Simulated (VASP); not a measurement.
Crystal: RbNa2.

```
Rb Na
1.0
     0.00000    3.42604    3.42604
     3.42604    0.00000    3.42604
     3.42604    3.42604    0.00000
Rb Na
1 2
Cartesian
  3.4260 3.4260 3.4260
  5.1391 5.1391 5.1391
  1.7130 1.7130 1.7130
```

The cell was generated, and may not be a known phase.

```yaml
Program: VASP 6.6.1
Task: relaxation of cell and atoms
Functional: PBE
Potentials_or_basis: VASP PAW PBE potentials, release 64 (Rb_sv, Na_pv)
Cutoff: 500 eV
k_mesh: 4 × 4 × 4
Occupations: gaussian, width 0.1 eV
Spin: no spin polarisation
```

At the start: pressure 13.7 GPa; volume 26.81 Å³/atom.

Q: How do energy, volume and symmetry change on relaxing?

A: Over 6 steps the energy falls by 831.2 meV/atom and the volume is 63.10 Å³/atom (+135.4 %); space group Fm-3m (No. 225, to 0.1 Å) before and after.

The path:
```csv
step,energy change (eV),largest force (eV/Å),pressure (GPa),volume (Å³)
1,0.0000,0.0000,13.67,80.43
2,-1.5790,0.0000,4.99,110.11
3,-2.2811,0.0000,1.73,146.24
4,-2.2369,0.0000,-1.70,240.59
5,-2.4807,0.0000,0.37,178.61
6,-2.4937,0.0000,0.03,189.30
```

Final structure:
```
Rb Na
1.0
     0.00000    4.55728    4.55728
     4.55728    0.00000    4.55728
     4.55728    4.55728    0.00000
Rb Na
1 2
Direct
  0.50000 0.50000 0.50000
  0.75000 0.75000 0.75000
  0.25000 0.25000 0.25000
```

Caveat: the k points lie up to 0.30 Å⁻¹ apart in the final cell, too coarse for converged energies and pressures of a metal; the volume moved by over 15 % at a fixed basis, so the end points are rough.

Run time: the PBE cell relaxation behind this (3 atoms in its input) took 54 s (wall time) on one MPI rank of Intel Xeon 8481C. Command: `mpirun -np 1 vasp_std > vasp.out`. The host was shared with other jobs, which can slow a run.
